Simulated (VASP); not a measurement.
A run of VASP 6.6.1 is set up as follows.

The input INCAR:

```
SYSTEM = Al3Zn8Ga13O32
ALGO = Normal ; EDIFF = 1E-6
ENCUT = 700 ; GGA = PS
GGA_COMPAT = .False. ; ISIF = 2
ISMEAR = -1 ; ISYM = -1
LASPH = .True. ; LCHARG = .False.
LREAL = Auto ; LWAVE = .False.
NBANDS = 267 ; NELM = 120
PREC = Accurate ; SIGMA = 0.05
```

The input KPOINTS:

```
explicit points
1
Reciprocal
  0.25000000   0.25000000   0.25000000 1
```

File POSCAR:

```
Al3Zn8Ga13O32
1.0
    8.2941720806      0.0000000000      0.0000000000
    0.0000000000      8.2941720806      0.0000000000
    0.0000000000      0.0000000000      8.2941720806
Zn Ga O Al
8 13 32 3
Direct
    0.8757290000      0.3755240000      0.3760260000
    0.3738340000      0.8736070000      0.3762680000
    0.3738240000      0.3757750000      0.8741060000
    0.1238070000      0.1257500000      0.1262510000
    0.8759770000      0.8736260000      0.8741150000
    0.6259570000      0.6235910000      0.1262440000
    0.6259650000      0.1257590000      0.6240880000
    0.1240480000      0.6238510000      0.6243300000
    0.4998830000      0.9997000000      0.0001680000
    0.7514260000      0.2512090000      0.0012920000
    0.7514010000      0.0007900000      0.2516940000
    0.2483810000      0.7481550000      0.9990760000
    0.2498990000      0.2496770000      0.5001840000
    0.2498840000      0.4996820000      0.2501860000
    0.5009940000      0.2512100000      0.2517020000
    0.7498970000      0.7496900000      0.5001810000
    0.2483700000      0.9985760000      0.7486520000
    0.7498940000      0.4996850000      0.7501820000
    0.9998870000      0.7496940000      0.2501650000
    0.9998960000      0.2496820000      0.7501830000
    0.4987870000      0.7481630000      0.7486570000
    0.5114790000      0.0112800000      0.2405710000
    0.7391930000      0.2389950000      0.2394870000
    0.5114850000      0.2400870000      0.0117720000
    0.7402900000      0.0112820000      0.0117720000
    0.0096890000      0.5094820000      0.2334560000
    0.2380360000      0.7378240000      0.2378960000
    0.0088260000      0.7318650000      0.0097770000
    0.2320710000      0.5086100000      0.0097830000
    0.0088190000      0.0092880000      0.7323520000
    0.2380390000      0.2374020000      0.7383220000
    0.0096870000      0.2329620000      0.5099750000
    0.2320700000      0.0092880000      0.5091040000
    0.2621700000      0.2615410000      0.2620410000
    0.4902820000      0.4907630000      0.2680050000
    0.4902900000      0.2675090000      0.4912530000
    0.2666180000      0.4898900000      0.4903900000
    0.5094950000      0.5086090000      0.7323560000
    0.7376130000      0.7378250000      0.7383240000
    0.5095020000      0.7318690000      0.5091090000
    0.7331720000      0.5094800000      0.5099790000
    0.7617510000      0.7619660000      0.2620340000
    0.9909610000      0.9900840000      0.2680000000
    0.9901000000      0.7664100000      0.4903770000
    0.7677100000      0.9900820000      0.4912510000
    0.7617520000      0.2615380000      0.7624680000
    0.9901020000      0.4898860000      0.7668960000
    0.9909730000      0.2675120000      0.9905770000
    0.7677200000      0.4907580000      0.9905760000
    0.2605840000      0.7603820000      0.7608690000
    0.4883010000      0.9880930000      0.7597790000
    0.4883020000      0.7592930000      0.9885810000
    0.2594960000      0.9880910000      0.9885840000
    0.9998980000      0.4996860000      0.0001750000
    0.9998900000      0.9996890000      0.5001710000
    0.4998940000      0.4996900000      0.5001820000
```

Potentials or basis: VASP PAW PBE potentials, release 64 (Zn, Ga_d, O, Al).

Run with:

```bash
$ cat potpaw_PBE.64/Zn/POTCAR potpaw_PBE.64/Ga_d/POTCAR potpaw_PBE.64/O/POTCAR potpaw_PBE.64/Al/POTCAR > POTCAR
$ mpirun -np 1 vasp_std > vasp.out
```

Problem. Predict the band gap on the k mesh.

Solution. 3.92 eV.

Problem. Predict the pressure.

Solution. 0.5 GPa.

Problem. Predict the largest force.

Solution. 0.039 eV/Å.

Stress tensor (GPa, compression positive):
```
 0.54 -0.70 -0.69
-0.70  0.52 -0.68
-0.69 -0.68  0.53
```

Caveat: the PAW data sets were made with another functional, which shifts forces and pressure a little; a shifted mesh leaves out Γ, where band edges can lie. A k mesh can miss the band edges.

Run time: the PBEsol single point behind this (56 atoms in its input) took 15 min of wall time on one MPI rank of Intel Xeon Platinum 8259CL (Skylake/Cascade Lake). The host was shared with other jobs, which can slow a run.
